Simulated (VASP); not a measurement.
Input of a VASP 6.6.1 run:

The input INCAR:

```
ALGO = Normal
EDIFF = 1E-6
ENCUT = 520
GGA = PS
ISIF = 2
ISMEAR = 0
LASPH = True
LCHARG = True
LELF = True
LREAL = False
LVHAR = True
LWAVE = False
NBANDS = 16
NELM = 80
PREC = Accurate
SIGMA = 0.15
```

The input KPOINTS:

```
k-points
0
Gamma
  16 16 16
```

The input POSCAR:

```
ZrS
1.0
    0.0000000000      2.6263899052      2.7040203745
    2.4197197705      0.0000000000      2.7040203745
    2.4197197705      2.6263899052      0.0000000000
Zr S
1 1
Direct
    0.0000000000      0.0000000000      0.0000000000
    0.5000000000      0.5000000000      0.5000000000
```

Potentials or basis: VASP PAW PBE potentials, release 64 (Zr_sv, S).

Command:

```sh
$ cat potpaw_PBE.64/Zr_sv/POTCAR potpaw_PBE.64/S/POTCAR > POTCAR
$ mpirun -np 1 vasp_std > vasp.out
```

(1) Predict the band gap on the k mesh.

(2) What does it give for the pressure?

Results:

(1) zero (bands 9 and 10 overlap by 3.02 eV).

(2) 4.9 GPa.

Caveat: the cell differs from its parent crystal (strain +e along x and -e along y -0.0400, strain +e along z and -e/2 along x and y +0.0467); the stress differs along the axes, from -10 to 29 GPa; the PAW data sets were made with another functional, which shifts forces and pressure a little.

Cost: the PBEsol single point behind this (2 atoms in its input) needed 6.3 min of wall time on one MPI rank of Intel Xeon Platinum 8259CL (Skylake/Cascade Lake). The host was shared, so the time is rough.
